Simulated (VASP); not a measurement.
# Fe2Si (I4/mmm) in VASP: notebook

The runs below take Fe2Si through single point, with PBEsol.

All numbers are computed with VASP 6.6.1; they aren't measurements. Logs are shortened: lines on timing, memory, paths and dates and some standing lists are left out, and cuts for length are marked.

## (1) The cell of the first run

It takes space group I4/mmm (No. 139, tetragonal). The conventional cell has a = 2.730 Å, b = 2.730 Å, c = 9.022 Å, α = 90.00°, β = 90.00°, γ = 90.00°. Within 3.2 Å of Fe (site symmetry 4mm) lie 5 Si at 2.41 to 3.06 Å and 9 Fe at 2.52 to 2.89 Å. Si (site symmetry 4/mmm) has 10 Fe at 2.41 to 3.06 Å and 4 Si at 2.73 Å within 3.2 Å.

## (2) Single point, PBEsol, collinear spin, ferromagnetic start

INCAR reads:

```
PREC = Accurate
ENCUT = 520
EDIFF = 1E-7
ISMEAR = -1
SIGMA = 0.05
LREAL = False
LASPH = True
NELM = 150
ALGO = Fast
ISIF = 2
LWAVE = False
LCHARG = False
ISPIN = 2
MAGMOM = 3 3 0
LORBIT = 11
LMAXMIX = 4
GGA = PS
NBANDS = 21
```

KPOINTS reads:

```
regular mesh
0
Gamma
  14 14 14
```

POSCAR reads:

```
Fe2Si
1.0
   -1.3652160861      1.3652160861      4.5111611403
    1.3652160861     -1.3652160861      4.5111611403
    1.3652160861      1.3652160861     -4.5111611403
Fe Si
2 1
Direct
    0.6603680000      0.6603680000      0.0000000000
    0.3396320000      0.3396320000      0.0000000000
    0.0000000000      0.0000000000      0.0000000000
```

Potentials or basis: VASP PAW PBE potentials, release 64 (Fe, Si).

Started as:

```
cat potpaw_PBE.64/Fe/POTCAR potpaw_PBE.64/Si/POTCAR > POTCAR
mpirun -np 1 vasp_std > vasp.out
```

OUTCAR:

```text
PREC = Accurate
   ENCUT = 520
   EDIFF = 1E-7
   ISMEAR = -1
   LREAL = False
   LASPH = True
   NELM = 150
   ISIF = 2
   ISPIN = 2
   LORBIT = 11
   GGA = PS

 ion  position               nearest neighbor table
   1  0.660  0.660  0.000-   3 2.41   3 2.41   3 2.41   3 2.41   2 2.52   2 2.52   2 2.52   2 2.52
                             2 2.89   3 3.06
   2  0.340  0.340  0.000-   3 2.41   3 2.41   3 2.41   3 2.41   1 2.52   1 2.52   1 2.52   1 2.52
                             1 2.89   3 3.06
   3  0.000  0.000  0.000-   1 2.41   1 2.41   1 2.41   2 2.41   1 2.41   2 2.41   2 2.41   2 2.41
                             1 3.06   2 3.06

  LATTYP: Found a body centered tetragonal cell.
 ALAT       =     2.7304321722
 C/A-ratio  =     3.3043568606

  Lattice vectors:

 A1 = (  -1.3652160861,   1.3652160861,   4.5111611403)
 A2 = (   1.3652160861,  -1.3652160861,   4.5111611403)
 A3 = (   1.3652160861,   1.3652160861,  -4.5111611403)

Analysis of symmetry for initial positions (statically):
=====================================================================
 Subroutine PRICEL returns:
 Original cell was already a primitive cell.

 Routine SETGRP: Setting up the symmetry group for a
 body centered tetragonal supercell.

 Subroutine GETGRP returns: Found 16 space group operations
 (whereof 16 operations were pure point group operations)
 out of a pool of 16 trial point group operations.

The static configuration has the point symmetry D_4h.

Analysis of symmetry for dynamics (positions and initial velocities):
=====================================================================
 Subroutine PRICEL returns:
 Original cell was already a primitive cell.

 Routine SETGRP: Setting up the symmetry group for a
 body centered tetragonal supercell.

 Subroutine GETGRP returns: Found 16 space group operations
 (whereof 16 operations were pure point group operations)
 out of a pool of 16 trial point group operations.

The dynamic configuration has the point symmetry D_4h.

Analysis of structural, dynamic, and magnetic symmetry:
=====================================================================
 Subroutine PRICEL returns:
 Original cell was already a primitive cell.

 Routine SETGRP: Setting up the symmetry group for a
 body centered tetragonal supercell.

 Subroutine GETGRP returns: Found 16 space group operations
 (whereof 16 operations were pure point group operations)
 out of a pool of 16 trial point group operations.

The overall configuration has the point symmetry D_4h.

 Subroutine INISYM returns: Found 16 space group operations
 (whereof 16 operations are pure point group operations),
 and found     1 'primitive' translations

----------------------------------------------------------------------------------------

                                     Primitive cell

  volume of cell :      33.6319

  direct lattice vectors                    reciprocal lattice vectors
    -1.365216086  1.365216086  4.511161140     0.000000000  0.366242388  0.110836209
     1.365216086 -1.365216086  4.511161140     0.366242388  0.000000000  0.110836209
     1.365216086  1.365216086 -4.511161140     0.366242388  0.366242388  0.000000000

  length of vectors
     4.906954734  4.906954734  4.906954734     0.382646250  0.382646250  0.517944953

  position of ions in fractional coordinates (direct lattice)
     0.660368000  0.660368000  0.000000000
     0.339632000  0.339632000  0.000000000
     0.000000000  0.000000000  0.000000000

  ion indices of the primitive-cell ions
   primitive index   ion index
                 1           1
                 2           2
                 3           3

----------------------------------------------------------------------------------------

 KPOINTS: regular mesh

Automatic generation of k-mesh.
 Grid dimensions read from file:
 generate k-points for:   14   14   14

 Generating k-lattice:

  Cartesian coordinates                     Fractional coordinates (reciprocal lattice)
     0.000000000  0.026160171  0.007916872     0.071428571  0.000000000  0.000000000
     0.026160171  0.000000000  0.007916872     0.000000000  0.071428571  0.000000000
     0.026160171  0.026160171  0.000000000     0.000000000  0.000000000  0.071428571

  Length of vectors
     0.027331875  0.027331875  0.036996068

  Shift w.r.t. Gamma in fractional coordinates (k-lattice)
     0.000000000  0.000000000  0.000000000

 Subroutine IBZKPT returns following result:
 ===========================================

 Found    244 irreducible k-points:

 Following reciprocal coordinates:
            Coordinates               Weight
  0.000000  0.000000  0.000000      1.000000
  0.071429  0.000000  0.000000      8.000000
  0.142857  0.000000  0.000000      8.000000
  0.214286  0.000000 -0.000000      8.000000
  0.285714  0.000000 -0.000000      8.000000
  0.357143  0.000000  0.000000      8.000000
[... 16 lines left out ...]
  0.214286  0.142857  0.000000     16.000000
  0.285714  0.142857 -0.000000     16.000000
 [... further k-points ...]
   k-points           NKPTS =    244   k-points in BZ     NKDIM =    244   number of bands    NBANDS=     21
   number of dos      NEDOS =    301   number of ions     NIONS =      3
   total plane-waves  NPLWV =  46656
   dimension x,y,z NGX =    36 NGY =   36 NGZ =   36
   dimension x,y,z NGXF=    72 NGYF=   72 NGZF=   72
   ions per type =               2   1
   NGX,Y,Z   is equivalent  to a cutoff of  12.20, 12.20, 12.20 a.u.
   NGXF,Y,Z  is equivalent  to a cutoff of  24.39, 24.39, 24.39 a.u.
 SYSTEM =  unknown system
   PREC   = accura    normal or accurate (medium, high low for compatibility)
   ISTART =      0    job   : 0-new  1-cont  2-samecut
   ICHARG =      2    charge: 1-file 2-atom 10-const
   ISPIN  =      2    spin polarized calculation?
   LNONCOLLINEAR =      F non collinear calculations
   LSORBIT =      F    spin-orbit coupling
   LASPH  =      T    aspherical Exc in radial PAW
   ENCUT  =  520.0 eV  38.22 Ry    6.18 a.u.   9.12  9.12  9.12*2*pi/ulx,y,z
   NELM   =    150;   NELMIN=  2; NELMDL= -5     # of ELM steps
   EDIFF  = 0.1E-06   stopping-criterion for ELM
   LREAL  =      F    real-space projection
   EDIFFG = 0.1E-05   stopping-criterion for IOM
   NSW    =      0    number of steps for IOM
   IBRION =     -1    ionic relax: 0-MD 1-quasi-New 2-CG
   NFREE  =      0    steps in history (QN), initial steepest desc. (CG)
   ISIF   =      2    stress and relaxation
   ISYM   =      2    0-nonsym 1-usesym 2-fastsym
   POTIM  = 0.5000    time-step for ionic-motion
   TEBEG  =    0.0;   TEEND  =   0.0 temperature during run
   PSTRESS=    0.0 pullay stress
   NELECT =      20.0000    total number of electrons
   NUPDOWN=      -1.0000    fix difference up-down
   EMIN   =  10.00;   EMAX   =-10.00  energy-range for DOS
   EFERMI =   0.00;   METHOD = LEGACY
   ISMEAR =    -1;   SIGMA  =   0.05  broadening in eV -4-tet -1-fermi 0-gaus
   EFERMI_NEDOS =   21; number of points for ismear=-14 and -15
   IALGO  =     68    algorithm
   IMIX   =      4    mixing-type and parameters
     AMIX     =   0.40;   BMIX     =  1.00
     AMIX_MAG =   1.60;   BMIX_MAG =  1.00
  volume/ion in A,a.u.               =      11.21        75.65
  Fermi-wavevector in a.u.,A,eV,Ry     =   1.376685  2.601557 25.786584  1.895260
  Thomas-Fermi vector in A             =   2.501907
   LORBIT       =     11    0 simple, 1 ext, 2 COOP (PROOUT), +10 PAW based schemes
   GGA     = PS    functional components
   LHFCALC =     F    Hartree Fock is set to
   AEXX    =    0.0000 exact exchange contribution
   IVDW    =     0    specifies the selected vdW correction
   LEPSILON=     F    determine dielectric tensor
   LRPA    =     F    only Hartree local field effects (RPA)
 spin polarized calculation
 RMM-DIIS sequential band-by-band and
  energy-cutoff  :      520.00
  volume of cell :       33.63
 maximum number of plane-waves:       918
   NGX = 19   NGY = 19   NGZ = 19

 number of electron      20.0000005 magnetization       2.4893323

 Free energy of the ion-electron system (eV)
  ---------------------------------------------------
  ext. energy  EPLUGINS =         0.00000000
  ---------------------------------------------------
  free energy    TOTEN  =       -24.56914277 eV

  energy without entropy =      -24.55112726  energy(sigma->0) =      -24.56013502

 E-fermi :   8.3444     XC(G=0): -12.9994

 val. band max:        8.3435653241   @ k =   0.2857   0.2143   0.1429
 cond. band min:       8.3483849301   @ k =   0.3571   0.1429   0.0714
 fundamental gap:      0.0048196060
 Fermi energy:         8.3444127623

 spin component 1

 k-point     1 :       0.0000    0.0000    0.0000
  band No.  band energies     occupation
      1      -4.2188      1.00000
      2       2.3756      1.00000
      3       4.3530      1.00000
      4       4.8562      1.00000
      5       5.8939      1.00000
      6       6.7748      1.00000
[... 13 lines left out ...]
     20      25.5811      0.00000
     21      26.4066      0.00000

 k-point     2 :       0.0714    0.0000    0.0000
  band No.  band energies     occupation
      1      -4.1132      1.00000
      2       2.4246      1.00000
      3       4.3986      1.00000
      4       4.8815      1.00000
      5       5.8055      1.00000
      6       6.7047      1.00000
[... 13 lines left out ...]
     20      25.7471      0.00000
     21      26.7735      0.00000

 k-point     3 :       0.1429    0.0000    0.0000
  band No.  band energies     occupation
      1      -3.7999      1.00000
      2       2.5697      1.00000
      3       4.4905      1.00000
      4       4.9405      1.00000
      5       5.5477      1.00000
      6       6.5799      1.00000
[... 13 lines left out ...]
     20      25.4887      0.00000
     21      26.2546      0.00000
[... 457 lines left out ...]
 k-point    23 :       0.2143    0.1429    0.0000
  band No.  band energies     occupation
      1      -2.8377      1.00000
      2       2.7727      1.00000
      3       4.7100      1.00000
      4       4.9008      1.00000
      5       5.3616      1.00000
      6       5.9317      1.00000
[... 13 lines left out ...]
     20      22.9074      0.00000
     21      24.2646      0.00000

 k-point    24 :       0.2857    0.1429   -0.0000
  band No.  band energies     occupation
      1      -2.1640      1.00000
      2       3.0258      1.00000
      3       4.1659      1.00000
      4       4.9712      1.00000
      5       5.4238      1.00000
      6       5.8309      1.00000
[... 13 lines left out ...]
     20      22.6686      0.00000
     21      23.7882      0.00000

 [... further k-points ...]

 spin component 2

 k-point     1 :       0.0000    0.0000    0.0000
  band No.  band energies     occupation
      1      -4.2439      1.00000
      2       2.7118      1.00000
      3       4.6363      1.00000
      4       5.8062      1.00000
      5       6.8807      1.00000
      6       7.8736      0.99992
[... 13 lines left out ...]
     20      26.0144      0.00000
     21      26.6796      0.00000

 k-point     2 :       0.0714    0.0000    0.0000
  band No.  band energies     occupation
      1      -4.1383      1.00000
      2       2.7505      1.00000
      3       4.7157      1.00000
      4       5.8257      1.00000
      5       6.7273      1.00000
      6       7.7957      0.99998
[... 13 lines left out ...]
     20      26.1198      0.00000
     21      26.9893      0.00000

 k-point     3 :       0.1429    0.0000    0.0000
  band No.  band energies     occupation
      1      -3.8252      1.00000
      2       2.8723      1.00000
      3       4.9109      1.00000
      4       5.8416      1.00000
      5       6.3114      1.00000
      6       7.6796      1.00000
[... 13 lines left out ...]
     20      25.7386      0.00000
     21      26.5075      0.00000
[... 457 lines left out ...]
 k-point    23 :       0.2143    0.1429    0.0000
  band No.  band energies     occupation
      1      -2.8619      1.00000
      2       2.9943      1.00000
      3       5.2992      1.00000
      4       5.5831      1.00000
      5       6.2372      1.00000
      6       6.8590      1.00000
[... 13 lines left out ...]
     20      22.9936      0.00000
     21      24.4719      0.00000

 k-point    24 :       0.2857    0.1429   -0.0000
  band No.  band energies     occupation
      1      -2.1838      1.00000
      2       3.2711      1.00000
      3       4.5161      1.00000
      4       5.7423      1.00000
      5       6.2715      1.00000
      6       6.7853      1.00000
[... 13 lines left out ...]
     20      22.7825      0.00000
     21      23.9045      0.00000

 [... further k-points ...]
[... 5 lines left out ...]
  --------------------------------------------------------------------------------------
  -------------------------------------------------------------------------------------
  Total       -3.1764965     -3.1764965     -3.3696386      0.0000000      0.0000000      0.0000000
  in kB     -151.3240093   -151.3240093   -160.5250397      0.0000000      0.0000000      0.0000000
  external PRESSURE =    -154.3910194 kB  Pullay stress =       0.0000000 kB

 VOLUME and BASIS-vectors are now :
 -----------------------------------------------------------------------------
  energy-cutoff  :      520.00
  volume of cell :       33.63
      direct lattice vectors                 reciprocal lattice vectors
    -1.365216086  1.365216086  4.511161140     0.000000000  0.366242388  0.110836209
     1.365216086 -1.365216086  4.511161140     0.366242388  0.000000000  0.110836209
     1.365216086  1.365216086 -4.511161140     0.366242388  0.366242388  0.000000000

 POSITION                                       TOTAL-FORCE (eV/Angst)
 -----------------------------------------------------------------------------------
      0.00000      0.00000      5.95805        -0.000000     -0.000000      0.089858
      0.00000      0.00000      3.06427         0.000000      0.000000     -0.089858
      0.00000      0.00000      0.00000         0.000000      0.000000      0.000000
 -----------------------------------------------------------------------------------
    total drift:                               -0.000000     -0.000000      0.000000

  FREE ENERGIE OF THE ION-ELECTRON SYSTEM (eV)
  ---------------------------------------------------
  free  energy   TOTEN  =       -24.5691427668 eV

  energy  without entropy=      -24.5511272632  energy(sigma->0) =      -24.56013502

 total charge

# of ion       s       p       d       tot
------------------------------------------
    1        0.445   0.546   6.421   7.413
    2        0.445   0.546   6.421   7.413
    3        0.714   0.885   0.000   1.599
--------------------------------------------------
tot          1.604   1.978  12.842  16.424

 magnetization (x)

# of ion       s       p       d       tot
------------------------------------------
    1       -0.005  -0.017   1.318   1.296
    2       -0.005  -0.017   1.318   1.296
    3       -0.014  -0.036   0.000  -0.050
--------------------------------------------------
tot         -0.023  -0.070   2.636   2.542
```

Wall time 7.7 min (1 thread of AMD EPYC 9R45 (Zen 5), shared host); peak memory 0.4 GiB.

Results:

| Item | Value |
| --- | --- |
| Free energy | -24.5691 eV |
| Pressure | -15.4 GPa |
| Largest force | 0.090 eV/Å |
| Net moment | 2.49 μB per cell |
| Site moments | Fe +1.30; Si -0.05 μB |
| Valence electrons inside the program's atomic spheres | Fe 7.41; Si 1.60 |

Forces in eV/Å, atoms in the order of the input:
```
Fe   0.000  0.000  0.090
Fe   0.000  0.000 -0.090
Si   0.000  0.000  0.000
```

Levels at points of the mesh, in eV from the Fermi level:
Spin up:
| k point | band 7 | band 8 | band 9 | band 10 | band 11 | band 12 | band 13 | band 14 | band 15 | band 16 |
| --- | --- | --- | --- | --- | --- | --- | --- | --- | --- | --- |
| (0.00, 0.00, 0.00) | -1.57 | -1.24 | -1.24 | -1.16 | -0.53 | -0.36 | -0.09 | 7.09 | 7.09 | 7.85 |
| (0.50, 0.00, 0.00) | -2.15 | -1.90 | -1.89 | -0.71 | -0.42 | -0.05 | 0.36 | 3.53 | 6.50 | 8.37 |
| (0.50, 0.50, 0.00) | -1.69 | -1.38 | -0.42 | -0.04 | -0.03 | 1.32 | 2.00 | 2.54 | 2.75 | 5.63 |
| (0.50, 0.50, 0.50) | -2.04 | -1.10 | -0.52 | -0.42 | -0.42 | -0.42 | 3.69 | 5.71 | 5.71 | 7.77 |
Spin down:
```csv
k point,band 5,band 6,band 7,band 8,band 9,band 10,band 11,band 12,band 13,band 14
"(0.00, 0.00, 0.00)",-1.46,-0.47,-0.47,-0.28,-0.28,0.25,0.71,1.05,1.12,7.31
"(0.50, 0.00, 0.00)",-2.04,-1.00,-0.99,-0.75,-0.75,0.53,0.82,1.34,1.68,4.26
"(0.50, 0.50, 0.00)",-2.09,-1.61,-1.23,-0.44,1.20,1.29,1.31,2.08,2.14,3.50
"(0.50, 0.50, 0.50)",-1.10,-1.10,-0.93,0.31,0.76,0.76,1.04,1.07,3.73,5.77
```

Caveat: the cell stands under tension; the PAW data sets were made with another functional, which shifts forces and pressure a little.

## (3) Single point, PBEsol, collinear spin, ferromagnetic start

This run uses another cell than the first one, of 11.43 Å³/atom.

INCAR reads:

```
ALGO     = Fast           # electronic algorithm
EDIFF    = 1E-7           # SCF threshold, eV
ENCUT    = 520            # plane-wave cutoff, eV
GGA      = PS             # functional
ISIF     = 2              # what is computed and relaxed
ISMEAR   = -1             # smearing method
ISPIN    = 2              # spin polarisation
LASPH    = T              # aspherical terms in the spheres
LCHARG   = F              # write CHGCAR
LMAXMIX  = 4              # l up to which the mixer works
LORBIT   = 11             # projections on sites
LREAL    = F              # projectors in reciprocal space
LWAVE    = F              # write WAVECAR
MAGMOM   = 3 3 0          # initial moments
NBANDS   = 21             # bands
NELM     = 150            # most SCF steps
PREC     = Accurate       # precision mode
SIGMA    = 0.05           # smearing width, eV
```

KPOINTS reads:

```
k-points
0
Gamma
  14 14 14
```

POSCAR reads:

```
Fe2Si
1.0
   -1.3739119644      1.3739119644      4.5398954255
    1.3739119644     -1.3739119644      4.5398954255
    1.3739119644      1.3739119644     -4.5398954255
Fe Si
2 1
Direct
    0.6603680000      0.6603680000      0.0000000000
    0.3396320000      0.3396320000      0.0000000000
    0.0000000000      0.0000000000      0.0000000000
```

Potentials or basis: VASP PAW PBE potentials, release 64 (Fe, Si).

Started as:

```
cat potpaw_PBE.64/Fe/POTCAR potpaw_PBE.64/Si/POTCAR > POTCAR
mpirun -np 1 vasp_std > vasp.out
```

It took 10 min on 1 thread of AMD EPYC 9R45 (Zen 5), shared host; peak memory 0.45 GiB.

It converged, with:

* Free energy: -24.5005 eV
* Pressure: -18.5 GPa
* Largest force: 0.059 eV/Å
* Net moment: 2.56 μB per cell
* Site moments: Fe +1.34; Si -0.05 μB
* Valence electrons inside the program's atomic spheres: Fe 7.37; Si 1.59

Forces on the atoms (eV/Å):
```
Fe   0.000  0.000  0.059
Fe   0.000  0.000 -0.059
Si   0.000  0.000  0.000
```

Stress tensor (GPa, compression positive):
```
-18.13   0.00   0.00
  0.00 -18.13   0.00
  0.00   0.00 -19.25
```

Levels at points of the mesh, in eV from the Fermi level:
Spin up:
```csv
k point,band 9,band 10,band 11,band 12,band 13,band 14
"(0.00, 0.00, 0.00)",-1.22,-1.15,-0.55,-0.38,-0.12,6.95
"(0.50, 0.00, 0.00)",-1.86,-0.71,-0.43,-0.08,0.32,3.44
"(0.50, 0.50, 0.00)",-0.44,-0.07,-0.06,1.21,2.00,2.47
"(0.50, 0.50, 0.50)",-0.54,-0.44,-0.43,-0.43,3.63,5.61
```
Spin down:
| k point | band 7 | band 8 | band 9 | band 10 | band 11 | band 12 |
| --- | --- | --- | --- | --- | --- | --- |
| (0.00, 0.00, 0.00) | -0.42 | -0.24 | -0.24 | 0.29 | 0.73 | 1.05 |
| (0.50, 0.00, 0.00) | -0.92 | -0.68 | -0.68 | 0.57 | 0.84 | 1.36 |
| (0.50, 0.50, 0.00) | -1.18 | -0.38 | 1.22 | 1.31 | 1.33 | 1.99 |
| (0.50, 0.50, 0.50) | -0.85 | 0.35 | 0.78 | 0.78 | 1.07 | 1.09 |

Caveat: the cell stands under tension; the PAW data sets were made with another functional, which shifts forces and pressure a little.

(Continued in part 2 of 2.)
